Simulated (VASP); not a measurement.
Runs of VASP 6.6.1 on Co. The structure is hexagonal, space group P6_3/mmc (No. 194). The conventional cell has a = 2.427 Å, b = 2.427 Å, c = 3.913 Å, α = 90.00°, β = 90.00°, γ = 120.00°. Within 3.2 Å of Co (site symmetry -6m2) lie 12 Co at 2.41 to 2.43 Å. 

```tsv
k mesh	smearing	gap on the mesh (eV)	pressure (GPa)
15 × 15 × 8	fermi-dirac 0.6 eV	none	15.8
2 × 2 × 2	fermi-dirac 0.1 eV	none	15.8
7 × 7 × 4	fermi-dirac 0.1 eV	none	-0.7
5 × 5 × 3	fermi-dirac 0.1 eV	none	1.3
15 × 15 × 8	fermi-dirac 0.3 eV	none	(a)
12 × 12 × 7	fermi-dirac 0.1 eV	none	0.1
```

Alike in all rows: task single point; level r2SCAN; potentials or basis VASP PAW PBE potentials, release 64 (Co); no spin polarisation; cell as given; cutoff (eV) 660.

Fill in the values left out.

(a) 4.8.

Caveats: some runs use coarse meshes; the PAW data sets were made with another functional, which shifts forces and pressure a little; the run has no spin polarisation; the cell stands under pressure (at least some runs); so wide a smearing shifts energies and pressures (at least some runs).

A gap of «none» marks levels without a gap at the run's occupations.

Time and hardware: 6 timed runs behind this (r2SCAN single point; inputs of 2 atoms) took 20 s to 2.4 min of wall time each (median 1.8 min), on one MPI rank of Intel Xeon (Emerald Rapids) or Intel Xeon 8481C. Launch command: `mpirun -np 1 vasp_std > vasp.out`. The hosts were shared, so the times are rough.
